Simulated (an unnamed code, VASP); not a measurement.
## C in VASP and in the unnamed code

```
C
1.0
     2.44420    0.00000    0.00000
    -1.22210    2.11674    0.00000
     0.00000    0.00000    3.54232
C
2
Cartesian
  0.0000 1.3913 0.0000
  1.2221 0.7254 0.0000
```

Change from the starting cell: mode 6 frozen in at -0.020 Å, equal normal strain along x, y and z -0.0083.

Alike in both runs: task single point; functional PBE; dispersion D3(BJ); k mesh 21 × 21 × 12; occupations gaussian, width 0.15 eV; no spin polarisation.

|  | VASP | unnamed code |
| --- | --- | --- |
| version | VASP 6.6.1 | unnamed code |
| potentials or method | VASP PAW PBE potentials, release 64 (C) | scalar-relativistic, plane waves, PAW |
| plane-wave cutoff (eV) | 520 | 520 |
| valence electrons in the cell | 8 | 8 |

|  | VASP | unnamed code | unnamed code less VASP |
| --- | --- | --- | --- |
| gap on the k mesh at the Fermi level (eV) | none | none | - |
| pressure (GPa) | 8.4 | 7.9 | -0.42 |
| traceless stress, the component that is largest in VASP (GPa) | 8.83 | 8.51 | -0.316 |
| rms of the force components (eV/Å) | 1.253 | 1.253 | -0.0005 |

Atom by atom the forces differ by 0.001 eV/Å (rms over components). A gap of «none» marks a metal or a gap that the smearing closes.

Time and hardware:

- unnamed code: 20 s of wall time on 1 thread of an Arm Neoverse N1, started by `dft run input.yaml --threads 1 --pin off --max-ram 2048MiB --backend cpu --events-out ev --progress --plain --runs-dir out`.

Each time is that of a single run on a shared host, so it is rough. A run may also have computed things that aren't shown. The unnamed code was a development build. These times show the scale of the cost.
